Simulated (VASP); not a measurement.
## C: single point with PBE

C:

```
CELL_PARAMETERS angstrom
1.23328 -2.13604 0.00000
1.23328 2.13604 0.00000
0.00000 0.00000 8.70703
ATOMIC_POSITIONS crystal
C 0.18328 0.81672 0.70126
C 0.48338 0.51662 0.29874
C 0.81672 0.18328 0.29874
C 0.51662 0.48338 0.70126
```

This cell differs from its parent crystal: atoms displaced along several vibrational modes.

```json
{
 "Program": "VASP 6.6.1",
 "Task": "single point",
 "Functional": "PBE",
 "Potentials or basis": "VASP PAW PBE potentials, release 64 (C)",
 "Cutoff": "520 eV",
 "k mesh": "18 × 18 × 6",
 "Occupations": "gaussian, width 0.15 eV",
 "Spin": "no spin polarisation"
}
```

The pressure is 0.5 GPa. The largest force is 0.040 eV/Å.

Forces in eV/Å, atoms in the order of the input:
```
C    0.000  0.001  0.040
C    0.000 -0.002 -0.029
C    0.000 -0.001 -0.040
C    0.000  0.002  0.029
```

Stress tensor (GPa, compression positive):
```
0.43 0.00 0.00
0.00 0.48 0.04
0.00 0.04 0.71
```

It took 6.4 min on 1 thread of Intel(R) Xeon(R) Platinum 8259CL CPU @ 2.50GHz (Skylake/Cascade Lake), with other jobs on the host, peak memory 0.36 GiB.

Caveat: the cell differs from its parent crystal (atoms displaced along several vibrational modes); this functional lacks dispersion, which binds layers or chains, so the pressure and a relaxed spacing across them are unreliable.
